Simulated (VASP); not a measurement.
# RbCd (Pm-3m) in VASP: further runs, part 2 of 2

VASP 6.6.1. The steps go on from the part before.

## Step 3: Single point, PBE

This run uses another cell than the first one, of 44.11 Å³/atom.

Input file INCAR:

```
SYSTEM = RbCd
ALGO = Normal
EDIFF = 1E-6
ENCUT = 520
GGA = PE
ISIF = 2
ISMEAR = 0
LASPH = .True.
LCHARG = .False.
LREAL = .False.
LWAVE = .False.
NBANDS = 18
NELM = 100
PREC = Accurate
SIGMA = 0.1
```

Input file KPOINTS:

```
k-points
0
Gamma
  4 4 4
  0 0 0
```

Input file POSCAR:

```
RbCd
1.0
    4.4516125341      0.0000000000      0.0000000000
    0.0000000000      4.4516125341      0.0000000000
    0.0000000000      0.0000000000      4.4516125341
Rb Cd
1 1
Direct
    0.5000000000      0.5000000000      0.5000000000
    0.0000000000      0.0000000000      0.0000000000
```

Potentials or basis: VASP PAW PBE potentials, release 64 (Rb_sv, Cd).

The run is started by

```bash
> cat potpaw_PBE.64/Rb_sv/POTCAR potpaw_PBE.64/Cd/POTCAR > POTCAR
> mpirun -np 1 vasp_std > vasp.out
```

OUTCAR:

```text
SYSTEM = RbCd
   EDIFF = 1E-6
   ENCUT = 520
   GGA = PE
   ISIF = 2
   ISMEAR = 0
   LASPH = .True.
   LREAL = .False.
   NELM = 100
   PREC = Accurate

 ion  position               nearest neighbor table
   1  0.500  0.500  0.500-   2 3.86   2 3.86   2 3.86   2 3.86   2 3.86   2 3.86   2 3.86   2 3.86

   2  0.000  0.000  0.000-   1 3.86   1 3.86   1 3.86   1 3.86   1 3.86   1 3.86   1 3.86   1 3.86

  LATTYP: Found a simple cubic cell.
 ALAT       =     4.4516125341

  Lattice vectors:

 A1 = (   4.4516125341,   0.0000000000,   0.0000000000)
 A2 = (   0.0000000000,   4.4516125341,   0.0000000000)
 A3 = (   0.0000000000,   0.0000000000,   4.4516125341)

Analysis of symmetry for initial positions (statically):
=====================================================================
 Subroutine PRICEL returns:
 Original cell was already a primitive cell.

 Routine SETGRP: Setting up the symmetry group for a
 simple cubic supercell.

 Subroutine GETGRP returns: Found 48 space group operations
 (whereof 48 operations were pure point group operations)
 out of a pool of 48 trial point group operations.

The static configuration has the point symmetry O_h .

Analysis of symmetry for dynamics (positions and initial velocities):
=====================================================================
 Subroutine PRICEL returns:
 Original cell was already a primitive cell.

 Routine SETGRP: Setting up the symmetry group for a
 simple cubic supercell.

 Subroutine GETGRP returns: Found 48 space group operations
 (whereof 48 operations were pure point group operations)
 out of a pool of 48 trial point group operations.

The dynamic configuration has the point symmetry O_h .

 Subroutine INISYM returns: Found 48 space group operations
 (whereof 48 operations are pure point group operations),
 and found     1 'primitive' translations

----------------------------------------------------------------------------------------

                                     Primitive cell

  volume of cell :      88.2170

  direct lattice vectors                    reciprocal lattice vectors
     4.451612534  0.000000000  0.000000000     0.224637700  0.000000000  0.000000000
     0.000000000  4.451612534  0.000000000     0.000000000  0.224637700  0.000000000
     0.000000000  0.000000000  4.451612534     0.000000000  0.000000000  0.224637700

  length of vectors
     4.451612534  4.451612534  4.451612534     0.224637700  0.224637700  0.224637700

  position of ions in fractional coordinates (direct lattice)
     0.500000000  0.500000000  0.500000000
     0.000000000  0.000000000  0.000000000

  ion indices of the primitive-cell ions
   primitive index   ion index
                 1           1
                 2           2

----------------------------------------------------------------------------------------

 KPOINTS: k-points

Automatic generation of k-mesh.
 Grid dimensions read from file:
 generate k-points for:    4    4    4

 Generating k-lattice:

  Cartesian coordinates                     Fractional coordinates (reciprocal lattice)
     0.056159425  0.000000000  0.000000000     0.250000000  0.000000000  0.000000000
     0.000000000  0.056159425  0.000000000     0.000000000  0.250000000  0.000000000
     0.000000000  0.000000000  0.056159425     0.000000000  0.000000000  0.250000000

  Length of vectors
     0.056159425  0.056159425  0.056159425

  Shift w.r.t. Gamma in fractional coordinates (k-lattice)
     0.000000000  0.000000000  0.000000000

 Subroutine IBZKPT returns following result:
 ===========================================

 Found     10 irreducible k-points:

 Following reciprocal coordinates:
            Coordinates               Weight
  0.000000  0.000000  0.000000      1.000000
  0.250000  0.000000  0.000000      6.000000
  0.500000  0.000000  0.000000      3.000000
  0.250000  0.250000  0.000000     12.000000
  0.500000  0.250000  0.000000     12.000000
  0.500000  0.500000  0.000000      3.000000
  0.250000  0.250000  0.250000      8.000000
  0.500000  0.250000  0.250000     12.000000
  0.500000  0.500000  0.250000      6.000000
  0.500000  0.500000  0.500000      1.000000
   k-points           NKPTS =     10   k-points in BZ     NKDIM =     10   number of bands    NBANDS=     18
   number of dos      NEDOS =    301   number of ions     NIONS =      2
   total plane-waves  NPLWV =  46656
   dimension x,y,z NGX =    36 NGY =   36 NGZ =   36
   dimension x,y,z NGXF=    72 NGYF=   72 NGZF=   72
   ions per type =               1   1
   NGX,Y,Z   is equivalent  to a cutoff of  13.44, 13.44, 13.44 a.u.
   NGXF,Y,Z  is equivalent  to a cutoff of  26.89, 26.89, 26.89 a.u.
 SYSTEM =  RbCd
   PREC   = accura    normal or accurate (medium, high low for compatibility)
   ISTART =      0    job   : 0-new  1-cont  2-samecut
   ICHARG =      2    charge: 1-file 2-atom 10-const
   ISPIN  =      1    spin polarized calculation?
   LNONCOLLINEAR =      F non collinear calculations
   LSORBIT =      F    spin-orbit coupling
   LASPH  =      T    aspherical Exc in radial PAW
   ENCUT  =  520.0 eV  38.22 Ry    6.18 a.u.   8.28  8.28  8.28*2*pi/ulx,y,z
   NELM   =    100;   NELMIN=  2; NELMDL= -5     # of ELM steps
   EDIFF  = 0.1E-05   stopping-criterion for ELM
   LREAL  =      F    real-space projection
   EDIFFG = 0.1E-04   stopping-criterion for IOM
   NSW    =      0    number of steps for IOM
   IBRION =     -1    ionic relax: 0-MD 1-quasi-New 2-CG
   NFREE  =      0    steps in history (QN), initial steepest desc. (CG)
   ISIF   =      2    stress and relaxation
   ISYM   =      2    0-nonsym 1-usesym 2-fastsym
   POTIM  = 0.5000    time-step for ionic-motion
   TEBEG  =    0.0;   TEEND  =   0.0 temperature during run
   PSTRESS=    0.0 pullay stress
   NELECT =      21.0000    total number of electrons
   NUPDOWN=      -1.0000    fix difference up-down
   EMIN   =  10.00;   EMAX   =-10.00  energy-range for DOS
   EFERMI =   0.00;   METHOD = LEGACY
   ISMEAR =     0;   SIGMA  =   0.10  broadening in eV -4-tet -1-fermi 0-gaus
   EFERMI_NEDOS =   21; number of points for ismear=-14 and -15
   IALGO  =     38    algorithm
   IMIX   =      4    mixing-type and parameters
     AMIX     =   0.40;   BMIX     =  1.00
     AMIX_MAG =   1.60;   BMIX_MAG =  1.00
  volume/ion in A,a.u.               =      44.11       297.66
  Fermi-wavevector in a.u.,A,eV,Ry     =   1.014606  1.917327 14.006170  1.029424
  Thomas-Fermi vector in A             =   2.147843
   LORBIT       =      0    0 simple, 1 ext, 2 COOP (PROOUT), +10 PAW based schemes
   GGA     = PE    functional components
   LHFCALC =     F    Hartree Fock is set to
   AEXX    =    0.0000 exact exchange contribution
   IVDW    =     0    specifies the selected vdW correction
   LEPSILON=     F    determine dielectric tensor
   LRPA    =     F    only Hartree local field effects (RPA)
 non-spin polarized calculation
 Gauss-broadening in eV      SIGMA  =   0.10
  energy-cutoff  :      520.00
  volume of cell :       88.22
 maximum number of plane-waves:      2408
 NGX is ok and might be reduce to    36

 number of electron      21.0000008 magnetization

 Free energy of the ion-electron system (eV)
  ---------------------------------------------------
  ext. energy  EPLUGINS =         0.00000000
  ---------------------------------------------------
  free energy    TOTEN  =        -1.68172893 eV

  energy without entropy =       -1.67330018  energy(sigma->0) =       -1.67751455

 E-fermi :   1.1084     XC(G=0):  -7.5821

 val. band max:        1.0167765582   @ k =   0.5000   0.5000   0.5000
 cond. band min:       1.1704810388   @ k =   0.5000   0.5000   0.2500
 fundamental gap:      0.1537044806
 Fermi energy:         1.1084096918

 k-point     1 :       0.0000    0.0000    0.0000
  band No.  band energies     occupation
      1     -27.2182      2.00000
      2     -11.2688      2.00000
      3     -11.2688      2.00000
      4     -11.2688      2.00000
      5      -7.9701      2.00000
      6      -7.9701      2.00000
[... 10 lines left out ...]
     17       7.5039      0.00000
     18       7.5039      0.00000
[... 169 lines left out ...]
 k-point    10 :       0.5000    0.5000    0.5000
  band No.  band energies     occupation
      1     -27.1955      2.00000
      2     -11.4147      2.00000
      3     -11.4147      2.00000
      4     -11.4147      2.00000
      5      -7.9281      2.00000
      6      -7.9281      2.00000
[... 10 lines left out ...]
     17       8.0012      0.00000
     18       8.9836      0.00000

------------------------ aborting loop because EDIFF is reached ----------------------------------------

  FORCE on cell =-STRESS in cart. coord.  units (eV):
  Direction    XX          YY          ZZ          XY          YZ          ZX
  --------------------------------------------------------------------------------------
  -------------------------------------------------------------------------------------
  Total        0.0978196      0.0978196      0.0978196     -0.0000000      0.0000000     -0.0000000
  in kB        1.7765788      1.7765788      1.7765788     -0.0000000      0.0000000     -0.0000000
  external PRESSURE =       1.7765788 kB  Pullay stress =       0.0000000 kB

 VOLUME and BASIS-vectors are now :
 -----------------------------------------------------------------------------
  energy-cutoff  :      520.00
  volume of cell :       88.22
      direct lattice vectors                 reciprocal lattice vectors
     4.451612534  0.000000000  0.000000000     0.224637700  0.000000000  0.000000000
     0.000000000  4.451612534  0.000000000     0.000000000  0.224637700  0.000000000
     0.000000000  0.000000000  4.451612534     0.000000000  0.000000000  0.224637700

 POSITION                                       TOTAL-FORCE (eV/Angst)
 -----------------------------------------------------------------------------------
      2.22581      2.22581      2.22581         0.000000      0.000000      0.000000
      0.00000      0.00000      0.00000         0.000000      0.000000      0.000000
 -----------------------------------------------------------------------------------
    total drift:                                0.000000      0.000000      0.000000

  FREE ENERGIE OF THE ION-ELECTRON SYSTEM (eV)
  ---------------------------------------------------
  free  energy   TOTEN  =        -1.6817289322 eV

  energy  without entropy=       -1.6733001760  energy(sigma->0) =       -1.67751455
```

OSZICAR:

```text
N       E                     dE             d eps       ncg     rms          rms(c)
DAV:   1     0.128830318098E+03    0.12883E+03   -0.96630E+03   360   0.988E+02
DAV:   2     0.563940971853E+01   -0.12319E+03   -0.11883E+03   390   0.250E+02
DAV:   3    -0.160341753635E+01   -0.72428E+01   -0.72175E+01   594   0.559E+01
DAV:   4    -0.169841555046E+01   -0.94998E-01   -0.94949E-01   444   0.459E+00
DAV:   5    -0.169979094680E+01   -0.13754E-02   -0.13753E-02   516   0.406E-01    0.270E+00
DAV:   6    -0.167993519331E+01    0.19856E-01   -0.75330E-02   392   0.197E+00    0.157E+00
DAV:   7    -0.168077357803E+01   -0.83838E-03   -0.80107E-03   414   0.568E-01    0.626E-01
DAV:   8    -0.168162042373E+01   -0.84685E-03   -0.13671E-03   410   0.319E-01    0.429E-02
DAV:   9    -0.168172253500E+01   -0.10211E-03   -0.11666E-04   476   0.611E-02    0.825E-03
DAV:  10    -0.168172941428E+01   -0.68793E-05   -0.79392E-06   402   0.160E-02    0.334E-03
DAV:  11    -0.168172893220E+01    0.48208E-06   -0.11590E-06   354   0.547E-03
   1 F= -.16817289E+01 E0= -.16775146E+01  d E =-.842876E-02
```

Wall time 21 s (1 thread of Intel Xeon Platinum 8375C at 2.90GHz (Ice Lake), shared host); peak memory 0.2 GiB.

What came out:

| Property | Result |
| --- | --- |
| Free energy | -1.6817 eV |
| Pressure | 0.2 GPa |
| Band gap on the k mesh | zero (an odd number of electrons rules out a gap without spin polarisation) |

Levels at points of the mesh, in eV from the Fermi level:
```csv
k point,band 7,band 8,band 9,band 10,band 11,band 12,band 13,band 14
"(0.00, 0.00, 0.00)",-9.02,-9.02,-9.02,-4.91,2.44,2.44,3.17,3.17
"(0.50, 0.00, 0.00)",-9.03,-9.02,-9.01,-3.52,-1.48,2.65,2.65,3.15
"(0.50, 0.50, 0.00)",-9.04,-9.04,-8.97,-3.13,0.21,0.21,1.89,4.52
"(0.50, 0.50, 0.50)",-9.04,-8.97,-8.97,-1.93,-0.09,-0.09,-0.09,4.38
```

The gap in the log of VASP goes by the Fermi energy; the results here count the filled bands.